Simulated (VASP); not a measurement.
# Mg (P6_3/mmc) in VASP: single point with r2SCAN

Aim: the single point of Mg with r2SCAN.

Program: VASP 6.6.1. These are calculated values, not measurements. Logs are shortened: lines on timing, memory, paths and dates and some standing lists are left out, and cuts for length are marked.

**1. The cell of the first run**

Symmetry: P6_3/mmc, No. 194, hexagonal system. Conventional cell: a = 3.302 Å, b = 3.302 Å, c = 5.355 Å, α = 90.00°, β = 90.00°, γ = 120.00°. Mg (site symmetry -6m2) has 12 Mg at 3.29 to 3.30 Å within 4.3 Å.

**2. Single point, r2SCAN (25.28 Å³/atom)**

POSCAR

```
Mg
1.0
    3.3016618129      0.0000000000      0.0000000000
   -1.6508309064      2.8593230047      0.0000000000
    0.0000000000      0.0000000000      5.3554236721
Mg
2
Direct
    0.3333333333      0.6666666667      0.2500000000
    0.6666666667      0.3333333333      0.7500000000
```

INCAR.step1

```
  ALGO = Normal
  EDIFF = 1E-5
  ENCUT = 660
  GGA = PE
  GGA_COMPAT = F
  ISMEAR = -1
  LASPH = T
  LCHARG = F
  LREAL = F
  LWAVE = T
  NBANDS = 9
  NELM = 120
  PREC = Accurate
  SIGMA = 0.1
```

INCAR.step2

```
  ALGO = Normal
  EDIFF = 1E-6
  ENCUT = 660
  GGA_COMPAT = F
  ISIF = 2
  ISMEAR = -1
  ISTART = 1
  LASPH = T
  LCHARG = F
  LMIXTAU = T
  LREAL = F
  LWAVE = F
  METAGGA = R2SCAN
  NBANDS = 9
  NELM = 120
  PREC = Accurate
  SIGMA = 0.1
```

KPOINTS

```
k-points
0
Gamma
  19 19 10
```

Potentials or basis: VASP PAW PBE potentials, release 64 (Mg).

On the command line:

```sh
cat potpaw_PBE.64/Mg/POTCAR > POTCAR
cp INCAR.step1 INCAR
mpirun -np 1 vasp_std > vasp.out
cp INCAR.step2 INCAR
mpirun -np 1 vasp_std > vasp.out
```

OUTCAR:

```text
EDIFF = 1E-6
   ENCUT = 660
   ISIF = 2
   ISMEAR = -1
   ISTART = 1
   LASPH = T
   LREAL = F
   METAGGA = R2SCAN
   NELM = 120
   PREC = Accurate

 ion  position               nearest neighbor table
   1  0.333  0.667  0.250-   2 3.29   2 3.29   2 3.29   2 3.29   2 3.29   2 3.29
   2  0.667  0.333  0.750-   1 3.29   1 3.29   1 3.29   1 3.29   1 3.29   1 3.29

  LATTYP: Found a hexagonal cell.
 ALAT       =     3.3016618129
 C/A-ratio  =     1.6220388324

  Lattice vectors:

 A1 = (   3.3016618129,   0.0000000000,   0.0000000000)
 A2 = (  -1.6508309064,   2.8593230047,   0.0000000000)
 A3 = (   0.0000000000,   0.0000000000,   5.3554236721)

Analysis of symmetry for initial positions (statically):
=====================================================================
 Subroutine PRICEL returns:
 Original cell was already a primitive cell.

 Routine SETGRP: Setting up the symmetry group for a
 hexagonal supercell.

 Subroutine GETGRP returns: Found 24 space group operations
 (whereof 12 operations were pure point group operations)
 out of a pool of 24 trial point group operations.

The static configuration has the point symmetry D_3d.
 The point group associated with its full space group is D_6h.

Analysis of symmetry for dynamics (positions and initial velocities):
=====================================================================
 Subroutine PRICEL returns:
 Original cell was already a primitive cell.

 Routine SETGRP: Setting up the symmetry group for a
 hexagonal supercell.

 Subroutine GETGRP returns: Found 24 space group operations
 (whereof 12 operations were pure point group operations)
 out of a pool of 24 trial point group operations.

The dynamic configuration has the point symmetry D_3d.
 The point group associated with its full space group is D_6h.

 Subroutine INISYM returns: Found 24 space group operations
 (whereof 12 operations are pure point group operations),
 and found     1 'primitive' translations

----------------------------------------------------------------------------------------

                                     Primitive cell

  volume of cell :      50.5580

  direct lattice vectors                    reciprocal lattice vectors
     3.301661813  0.000000000  0.000000000     0.302877780  0.174866568  0.000000000
    -1.650830906  2.859323005  0.000000000     0.000000000  0.349733136  0.000000000
     0.000000000  0.000000000  5.355423672     0.000000000  0.000000000  0.186726590

  length of vectors
[... 87 lines left out ...]
   NFREE  =      0    steps in history (QN), initial steepest desc. (CG)
   ISIF   =      2    stress and relaxation
   ISYM   =      2    0-nonsym 1-usesym 2-fastsym
   POTIM  = 0.5000    time-step for ionic-motion
   TEBEG  =    0.0;   TEEND  =   0.0 temperature during run
   PSTRESS=    0.0 pullay stress
   NELECT =       4.0000    total number of electrons
   NUPDOWN=      -1.0000    fix difference up-down
   EMIN   =  10.00;   EMAX   =-10.00  energy-range for DOS
   EFERMI =   0.00;   METHOD = LEGACY
   ISMEAR =    -1;   SIGMA  =   0.10  broadening in eV -4-tet -1-fermi 0-gaus
   EFERMI_NEDOS =   21; number of points for ismear=-14 and -15
   IALGO  =     38    algorithm
   IMIX   =      4    mixing-type and parameters
     AMIX     =   0.40;   BMIX     =  1.00
     AMIX_MAG =   1.60;   BMIX_MAG =  1.00
  volume/ion in A,a.u.               =      25.28       170.59
  Fermi-wavevector in a.u.,A,eV,Ry     =   0.702800  1.328099  6.720292  0.493928
  Thomas-Fermi vector in A             =   1.787597
   LORBIT       =      0    0 simple, 1 ext, 2 COOP (PROOUT), +10 PAW based schemes
   METAGGA = R2SCAN    functional components
   LHFCALC =     F    Hartree Fock is set to
   AEXX    =    0.0000 exact exchange contribution
   IVDW    =     0    specifies the selected vdW correction
   LEPSILON=     F    determine dielectric tensor
   LRPA    =     F    only Hartree local field effects (RPA)
 non-spin polarized calculation
  energy-cutoff  :      660.00
  volume of cell :       50.56
 maximum number of plane-waves:      1962
 NGX is ok and might be reduce to    28

 number of electron       4.0000000 magnetization

 Free energy of the ion-electron system (eV)
  ---------------------------------------------------
  ext. energy  EPLUGINS =         0.00000000
  ---------------------------------------------------
  free energy    TOTEN  =        -8.23295151 eV

  energy without entropy =       -8.20426944  energy(sigma->0) =       -8.21861047

 E-fermi :   2.1723     XC(G=0):  -8.7348

 val. band max:        2.1695190134   @ k =   0.3158   0.2105   0.0000
 cond. band min:       2.1888533038   @ k =   0.3158   0.2105   0.2000
 fundamental gap:      0.0193342905
 Fermi energy:         2.1722979796

 k-point     1 :       0.0000    0.0000    0.0000
  band No.  band energies     occupation
      1      -4.8094      2.00000
      2       0.4249      2.00000
      3       0.9740      1.99999
      4      13.2584      0.00000
      5      13.2584      0.00000
      6      13.2992      0.00000
      7      13.2992      0.00000
      8      14.2215      0.00000
      9      15.7304      0.00000
[... 265 lines left out ...]
 k-point    24 :       0.3158    0.1053    0.0000
  band No.  band energies     occupation
      1      -2.0055      2.00000
      2       2.6930      0.01090
      3       3.0762      0.00024
      4       4.0351      0.00000
      5       6.8505      0.00000
      6       7.9520      0.00000
      7       8.9979      0.00000
      8      11.8820      0.00000
      9      12.6186      0.00000

 [... further k-points ...]

------------------------ aborting loop because EDIFF is reached ----------------------------------------

  FORCE on cell =-STRESS in cart. coord.  units (eV):
  Direction    XX          YY          ZZ          XY          YZ          ZX
  --------------------------------------------------------------------------------------
  -------------------------------------------------------------------------------------
  Total       -1.1900786     -1.1900786     -1.1930086     -0.0000000      0.0000000      0.0000000
  in kB      -37.7134798    -37.7134798    -37.8063286     -0.0000000      0.0000000      0.0000000
  external PRESSURE =     -37.7444294 kB  Pullay stress =       0.0000000 kB

 VOLUME and BASIS-vectors are now :
 -----------------------------------------------------------------------------
  energy-cutoff  :      660.00
  volume of cell :       50.56
      direct lattice vectors                 reciprocal lattice vectors
     3.301661813  0.000000000  0.000000000     0.302877780  0.174866568  0.000000000
    -1.650830906  2.859323005  0.000000000     0.000000000  0.349733136  0.000000000
     0.000000000  0.000000000  5.355423672     0.000000000  0.000000000  0.186726590

 POSITION                                       TOTAL-FORCE (eV/Angst)
 -----------------------------------------------------------------------------------
     -0.00000      1.90622      1.33886         0.000000     -0.000000      0.000000
      1.65083      0.95311      4.01657        -0.000000      0.000000      0.000000
 -----------------------------------------------------------------------------------
    total drift:                                0.000000     -0.000000      0.000000

  FREE ENERGIE OF THE ION-ELECTRON SYSTEM (eV)
  ---------------------------------------------------
  free  energy   TOTEN  =        -8.2329515058 eV

  energy  without entropy=       -8.2042694382  energy(sigma->0) =       -8.21861047
```

It took 6.6 min on 1 thread of Intel Xeon (Emerald Rapids), shared host; peak memory 0.3 GiB.

What came out:

```
Free energy            : -8.2330 eV
Pressure               : -3.8 GPa
Band gap on the k mesh : zero (bands 2 and 3 overlap by 2.15 eV)
```

Caveat: the cell stands under tension; the PAW data sets were made with another functional, which shifts forces and pressure a little.
